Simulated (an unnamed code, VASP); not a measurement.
## Two plane-wave programs on W

File INCAR:

```
SYSTEM = W
ALGO = Normal
DIPOL = 0.5 0.5 0.500
EDIFF = 1E-7
ENCUT = 520
IDIPOL = 3
ISIF = 2
ISMEAR = -1
LASPH = .TRUE.
LCHARG = .FALSE.
LDIPOL = .TRUE.
LREAL = .FALSE.
LWAVE = .FALSE.
NBANDS = 51
NELM = 60
PREC = Accurate
SIGMA = 0.08
```

KPOINTS

```
k-points
0
G
  13 13 1
  0 0 0
```

The input POSCAR:

```
W
1.0
    3.1348320013      0.0000000000      0.0000000000
    0.0000000000      3.1348320013      0.0000000000
    0.0000000000      0.0000000000     23.8371000000
W
6
Direct
    0.2500000000      0.2500000000      0.3356117144
    0.7500000000      0.7500000000      0.4013670287
    0.2500000000      0.2500000000      0.4671223429
    0.7500000000      0.7500000000      0.5328776571
    0.2500000000      0.2500000000      0.5986329713
    0.7500000000      0.7500000000      0.6643882856
```

Input for the unnamed code:

```yaml
crystal:
  lattice:
    - [3.1348320013, 0.0, 0.0]
    - [0.0, 3.1348320013, 0.0]
    - [0.0, 0.0, 23.8371]
  atoms:
    - { symbol: W, position: [0.25, 0.25, 0.3356117144] }
    - { symbol: W, position: [0.75, 0.75, 0.4013670287] }
    - { symbol: W, position: [0.25, 0.25, 0.4671223429] }
    - { symbol: W, position: [0.75, 0.75, 0.5328776571] }
    - { symbol: W, position: [0.25, 0.25, 0.5986329713] }
    - { symbol: W, position: [0.75, 0.75, 0.6643882856] }
kpoints:
  mp_grid: { grid: [13, 13, 1] }
scf:
  occupations: { method: fermi_dirac, width: 0.08 }
hamiltonian:
  xc: lda
  pseudopotentials: { kind: paw }
output:
  forces: true
  stress: true
  eigenvalues: true
  populations: true
efield:
  axis: 3
  amplitude: 0
  dipole_correction: true
```

Alike in both runs: task single point; functional LDA; k mesh 13 × 13 × 1; occupations fermi-dirac, width 0.08 eV; no spin polarisation.

|  | VASP | unnamed code |
| --- | --- | --- |
| version | VASP 6.6.1 | unnamed code |
| potentials or method | VASP PAW LDA potentials, release 64 (W_sv) | PAW with the unnamed code's default frozen-core files, scalar-relativistic |
| plane-wave cutoff (eV) | 520 | 420 |
| valence electrons in the cell | 84 | 84 |

```tsv
	VASP	unnamed code	unnamed code less VASP
rms of the force components (eV/Å)	0.842	0.863	+0.0206
```

LDA's correlation is that of Perdew and Zunger in VASP and of Perdew and Wang (1992) in the unnamed code. Atom by atom the forces differ by 0.035 eV/Å (rms over components).

Spin-orbit coupling is off throughout.

Cost of the runs:

- unnamed code: 8.3 s of wall time on 2 threads of an Intel Xeon 6975P-C (Granite Rapids), started by `dft run input.yaml --threads 2 --pin off --max-ram 4096MiB --backend cpu --events-out ev --progress --plain --runs-dir out`.

Each run was timed once on a host shared with other jobs, which can slow it. A time includes anything else that the run computed. The unnamed code was a development build. These times show the scale of the cost.
